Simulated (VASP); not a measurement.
# B2Br5 (P1) in VASP: single point with PBE

Aim: the single point of B2Br5 with PBE.

All numbers are computed with VASP 6.6.1; they aren't measurements. Logs are shortened: lines on timing, memory, paths and dates and some standing lists are left out, and cuts for length are marked.

**1. The cell of the first run**

The typed cell holds 7 atoms: a = 6.356 Å, b = 6.503 Å, c = 6.817 Å, α = 90.18°, β = 89.86°, γ = 122.07°.

**2. Single point, PBE, collinear spin, zero start**

INCAR

```
SYSTEM = B2Br5
ALGO = Normal
EDIFF = 1E-6
ENCUT = 420
GGA = PE
GGA_COMPAT = .FALSE.
ISIF = 2
ISMEAR = -1
ISPIN = 2
LASPH = .TRUE.
LCHARG = .TRUE.
LELF = .TRUE.
LORBIT = 11
LREAL = .FALSE.
LVHAR = .TRUE.
LWAVE = .FALSE.
MAGMOM = 0 0 0 0 0 0 0
NBANDS = 34
NELECT = 40.0
NELM = 200
PREC = Accurate
SIGMA = 0.1
```

KPOINTS

```
Automatic mesh
0
Gamma
  4 3 3
  0 0.5 0
```

POSCAR

```
B2Br5
1.0
    6.3536880000     -0.1588390000      0.0078400000
   -3.3144030000      5.5953530000     -0.0099000000
    0.0083470000     -0.0073520000      6.8174250000
B Br
2 5
Direct
    0.3209250000      0.6592900000      0.2248270000
    0.6731130000      0.3427430000      0.7354370000
    0.0589720000      0.3581230000      0.2707840000
    0.6661560000      0.0398400000      0.7566200000
    0.9836530000      0.6429360000      0.7474200000
    0.3091400000      0.9499480000      0.2329420000
    0.3826560000      0.3493110000      0.7614780000
```

Potentials or basis: VASP PAW PBE potentials, release 64 (B, Br).

Command:

```
cat potpaw_PBE.64/B/POTCAR potpaw_PBE.64/Br/POTCAR > POTCAR
mpirun -np 1 vasp_std > vasp.out
```

OUTCAR:

```text
SYSTEM = B2Br5
   EDIFF = 1E-6
   ENCUT = 420
   GGA = PE
   ISIF = 2
   ISMEAR = -1
   ISPIN = 2
   LASPH = .TRUE.
   LORBIT = 11
   LREAL = .FALSE.
   NELECT = 40.0
   NELM = 200
   PREC = Accurate

 ion  position               nearest neighbor table
   1  0.321  0.659  0.225-   3 1.80   6 1.93
   2  0.673  0.343  0.735-   7 1.88   5 1.90   4 1.95
   3  0.059  0.358  0.271-   1 1.80
   4  0.666  0.040  0.757-   2 1.95
   5  0.984  0.643  0.747-   2 1.90
   6  0.309  0.950  0.233-   1 1.93
   7  0.383  0.349  0.761-   2 1.88

  LATTYP: Found a triclinic cell.
 ALAT       =     6.5033330263
 B/A-ratio  =     0.9577239864
 C/A-ratio  =     1.0482984720
 COS(alpha) =     0.0006745900
 COS(beta)  =     0.0030741323
 COS(gamma) =     0.5022996146

  Lattice vectors:

 A1 = (  -3.3144030000,   5.5953530000,  -0.0099000000)
 A2 = (   3.0392850000,   5.4365140000,  -0.0020600000)
 A3 = (  -0.0083470000,   0.0073520000,  -6.8174250000)

Analysis of symmetry for initial positions (statically):
=====================================================================
 Subroutine PRICEL returns:
 Original cell was already a primitive cell.

 Routine SETGRP: Setting up the symmetry group for a
 triclinic supercell.

 Subroutine GETGRP returns: Found  1 space group operations
 (whereof  1 operations were pure point group operations)
 out of a pool of  2 trial point group operations.

The static configuration has the point symmetry C_1 .

Analysis of symmetry for dynamics (positions and initial velocities):
=====================================================================
 Subroutine PRICEL returns:
 Original cell was already a primitive cell.

 Routine SETGRP: Setting up the symmetry group for a
 triclinic supercell.

 Subroutine GETGRP returns: Found  1 space group operations
 (whereof  1 operations were pure point group operations)
 out of a pool of  2 trial point group operations.

The dynamic configuration has the point symmetry C_1 .

Analysis of structural, dynamic, and magnetic symmetry:
=====================================================================
[... 142 lines left out ...]
   IVDW    =     0    specifies the selected vdW correction
   LEPSILON=     F    determine dielectric tensor
   LRPA    =     F    only Hartree local field effects (RPA)
 spin polarized calculation
  energy-cutoff  :      420.00
  volume of cell :      238.78
 maximum number of plane-waves:      4686
   NGX = 21   NGY = 21   NGZ = 23

 number of electron      39.9999998 magnetization      -0.0000019

 number of electron      39.9999998 magnetization       0.0000207

 Free energy of the ion-electron system (eV)
  ---------------------------------------------------
  ext. energy  EPLUGINS =         0.00000000
  ---------------------------------------------------
  free energy    TOTEN  =       -21.96479074 eV

  energy without entropy =      -21.89455331  energy(sigma->0) =      -21.92967202

 E-fermi :  -0.9378     XC(G=0):  -6.8956

 val. band max:       -1.1556184021   @ k =   0.5000  -0.1667   0.3333
 cond. band min:      -0.7667671227   @ k =   0.0000   0.5000   0.3333
 fundamental gap:      0.3888512795
 Fermi energy:        -0.9378106422

 spin component 1

 k-point     1 :       0.0000    0.1667    0.0000
  band No.  band energies     occupation
      1     -17.3931      1.00000
      2     -16.3699      1.00000
      3     -15.8940      1.00000
      4     -14.8840      1.00000
      5     -14.7459      1.00000
      6      -8.3539      1.00000
[... 654 lines left out ...]
     31       7.0864      0.00000
     32       7.5407      0.00000
 Fermi energy:        -0.9378106422

 spin component 2

 k-point     1 :       0.0000    0.1667    0.0000
  band No.  band energies     occupation
      1     -17.3931      1.00000
      2     -16.3699      1.00000
      3     -15.8940      1.00000
      4     -14.8840      1.00000
      5     -14.7459      1.00000
      6      -8.3539      1.00000
[... 654 lines left out ...]
     31       7.0864      0.00000
     32       7.5407      0.00000
 [bands above 32 left out]

------------------------ aborting loop because EDIFF is reached ----------------------------------------

  FORCE on cell =-STRESS in cart. coord.  units (eV):
  Direction    XX          YY          ZZ          XY          YZ          ZX
  --------------------------------------------------------------------------------------
  -------------------------------------------------------------------------------------
  Total       -5.7871107     -6.3121574     -4.6977882      2.6581429     -0.2012643      0.1397484
  in kB      -38.8310451    -42.3540661    -31.5217790     17.8359242     -1.3504669      0.9377004
  external PRESSURE =     -37.5689634 kB  Pullay stress =       0.0000000 kB

 VOLUME and BASIS-vectors are now :
 -----------------------------------------------------------------------------
  energy-cutoff  :      420.00
  volume of cell :      238.78
      direct lattice vectors                 reciprocal lattice vectors
     6.353688000 -0.158839000  0.007840000     0.159754734  0.094630427 -0.000093547
    -3.314403000  5.595353000 -0.009900000     0.004534831  0.181406274  0.000190079
     0.008347000 -0.007352000  6.817425000    -0.000177132  0.000154607  0.146683332

 POSITION                                       TOTAL-FORCE (eV/Angst)
 -----------------------------------------------------------------------------------
     -0.14422      3.63633      1.52873        -2.914292      1.721374      0.293375
      3.14690      1.80544      5.01567         0.753296     -0.362581      0.726258
     -0.81001      1.99247      1.84297         0.929375     -0.484179     -0.114097
      4.10682      0.11154      5.16303        -0.218092      0.516786     -0.358686
      4.12511      3.43572      5.09683         0.090557      0.042530     -0.249426
     -1.18239      5.26448      1.58108         1.951274     -1.289518     -0.160800
      1.27988      1.88814      5.19086        -0.592118     -0.144412     -0.136623
 -----------------------------------------------------------------------------------
    total drift:                                0.000237      0.000261      0.000237

  FREE ENERGIE OF THE ION-ELECTRON SYSTEM (eV)
  ---------------------------------------------------
  free  energy   TOTEN  =       -21.9647907366 eV

  energy  without entropy=      -21.8945533103  energy(sigma->0) =      -21.92967202

 total charge

# of ion       s       p       d       tot
------------------------------------------
    1        0.693   0.903   0.000   1.596
    2        0.668   1.050   0.000   1.718
    3        1.627   3.175   0.050   4.851
    4        1.616   3.205   0.031   4.852
    5        1.618   3.221   0.036   4.876
    6        1.624   3.121   0.035   4.780
    7        1.617   3.231   0.039   4.887
--------------------------------------------------
tot          9.464  17.905   0.191  27.560

 magnetization (x)

# of ion       s       p       d       tot
------------------------------------------
    1        0.000   0.000   0.000   0.000
    2        0.000   0.000   0.000   0.000
    3       -0.000   0.000   0.000   0.000
    4       -0.000  -0.000  -0.000  -0.000
    5        0.000  -0.000   0.000  -0.000
    6        0.000   0.000   0.000   0.000
    7       -0.000  -0.000   0.000  -0.000
--------------------------------------------------
tot          0.000   0.000   0.000   0.000
```

OSZICAR:

```text
N       E                     dE             d eps       ncg     rms          rms(c)
DAV:   1     0.229152279079E+03    0.22915E+03   -0.13981E+04  2584   0.810E+02
DAV:   2    -0.678442614653E+00   -0.22983E+03   -0.22241E+03  3356   0.169E+02
DAV:   3    -0.224168326591E+02   -0.21738E+02   -0.21607E+02  3286   0.584E+01
DAV:   4    -0.226993489815E+02   -0.28252E+00   -0.28228E+00  3416   0.774E+00
DAV:   5    -0.227022073232E+02   -0.28583E-02   -0.28578E-02  3366   0.767E-01    0.151E+01
DAV:   6    -0.222088711387E+02    0.49334E+00   -0.31621E-01  3320   0.366E+00    0.799E+00
DAV:   7    -0.219677203122E+02    0.24115E+00   -0.80961E-01  3328   0.399E+00    0.145E+00
DAV:   8    -0.219700633762E+02   -0.23431E-02   -0.13555E-01  3018   0.145E+00    0.119E+00
DAV:   9    -0.219661530021E+02    0.39104E-02   -0.80915E-03  3384   0.405E-01    0.506E-01
DAV:  10    -0.219648536973E+02    0.12993E-02   -0.92479E-03  2980   0.374E-01    0.252E-01
DAV:  11    -0.219647194110E+02    0.13429E-03   -0.52137E-04  3112   0.100E-01    0.129E-01
DAV:  12    -0.219647857058E+02   -0.66295E-04   -0.48146E-04  3344   0.102E-01    0.592E-02
DAV:  13    -0.219647889277E+02   -0.32219E-05   -0.96378E-05  3084   0.426E-02    0.160E-02
DAV:  14    -0.219647908126E+02   -0.18849E-05   -0.17529E-05  3104   0.199E-02    0.978E-03
DAV:  15    -0.219647907366E+02    0.76079E-07   -0.45142E-06  2622   0.916E-03
   1 F= -.21964791E+02 E0= -.21929672E+02  d E =-.702374E-01  mag=     0.0000
```

It took 5.3 min on 1 thread of Intel Xeon 8481C, shared host; peak memory 0.45 GiB.

Results:

```yaml
Free_energy: -21.9648 eV
Largest_force: 3.397 eV/Å
Net_moment: 0.00 μB per cell
Valence_electrons_inside_the_program's_atomic_spheres: B 1.60, 1.72; Br 4.85, 4.88, 4.78, 4.89 (each value once)
```

Forces in eV/Å, atoms in the order of the input:
```
B   -2.914  1.721  0.293
B    0.753 -0.363  0.726
Br   0.929 -0.484 -0.114
Br  -0.218  0.517 -0.359
Br   0.091  0.043 -0.249
Br   1.951 -1.290 -0.161
Br  -0.592 -0.144 -0.137
```

Caveat: the cell carries a net charge on a neutralising background, which shifts energy and pressure; the cell is charged against a uniform background, so pressure and absolute levels hang on convention; forces of over 1 eV/Å act on the atoms, so gaps and moduli don't describe the material at rest.
